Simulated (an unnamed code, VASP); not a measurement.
## Two plane-wave programs on SnTe

INCAR

```
PREC = Accurate
ENCUT = 600
EDIFF = 1E-6
ISMEAR = 0
SIGMA = 0.1
LREAL = False
LASPH = True
NELM = 100
ALGO = Normal
ISIF = 3
LWAVE = False
LCHARG = False
GGA = PE
IBRION = 2
NSW = 100
EDIFFG = -0.01
```

The input KPOINTS:

```
regular mesh
0
Gamma
  10 10 10
```

File POSCAR:

```
SnTe
1.0
    0.0000000000      3.8474313916      3.8474313916
    3.8474313916      0.0000000000      3.8474313916
    3.8474313916      3.8474313916      0.0000000000
Sn Te
2 2
Direct
    0.0000000000      0.0000000000      0.0000000000
    0.2500000000      0.2500000000      0.2500000000
    0.5000000000      0.5000000000      0.5000000000
    0.7500000000      0.7500000000      0.7500000000
```

Input for the unnamed code:

```yaml
crystal:
  lattice:
    - [0.0, 3.8474313916, 3.8474313916]
    - [3.8474313916, 0.0, 3.8474313916]
    - [3.8474313916, 3.8474313916, 0.0]
  atoms:
    - { symbol: Sn, position: [0.0, 0.0, 0.0] }
    - { symbol: Sn, position: [0.25, 0.25, 0.25] }
    - { symbol: Te, position: [0.5, 0.5, 0.5] }
    - { symbol: Te, position: [0.75, 0.75, 0.75] }
basis:
  ecutwfc: 420
kpoints:
  mp_grid: { grid: [10, 10, 10] }
hamiltonian:
  xc: pbe
scf:
  occupations: { method: gaussian, width: 0.1 }
output:
  forces: true
  stress: true
  eigenvalues: true
relax:
  adjacent_minimum: "off"
  f_tol: 0.01
  max_steps: 80
  cell: { stress_tol: 0.05 }
```

Alike in both runs: task relaxation of cell and atoms; functional PBE; k mesh 10 × 10 × 10; occupations gaussian, width 0.1 eV; no spin polarisation.

|  | VASP | unnamed code |
| --- | --- | --- |
| version | VASP 6.6.1 | unnamed code |
| potentials or method | VASP PAW PBE potentials, release 64 (Sn_d, Te) | scalar-relativistic, plane waves, PAW |
| plane-wave cutoff (eV) | 600 | 420 |
| valence electrons in the cell | 40 | 60 |

```tsv
	VASP	unnamed code	unnamed code less VASP
gap on the k mesh at the Fermi level, each at its own relaxed structure (eV)	none	none	-
relaxed volume (Å³/atom)	28.68	28.68	-0.004
relaxed length of the cell vector where the two differ most in proportion (Å)	5.454	5.454	-0.0002
```

A gap of «none» marks a metal or a gap that the smearing closes. VASP's potentials hold 40 valence electrons a cell and the unnamed code's 60, so a difference there can come from the potentials and not from the codes.

Spin-orbit coupling is off throughout.

Time and hardware:

|  | unnamed code | VASP |
| --- | --- | --- |
| wall time | 48 s | not given |
| run on | 1 thread | 1 core |
| processor | Arm Neoverse V1 | AMD EPYC 7R13 |
| launch command | `dft run input.yaml --threads 1 --pin off --max-ram 2560MiB --backend cpu --events-out ev --progress --plain --runs-dir out` | `mpirun -np 1 vasp_std > vasp.out` |

Each run was timed once on a shared host, so it is rough. The unnamed code's time covers its whole relaxation, of 4 steps. The unnamed code was a development build.
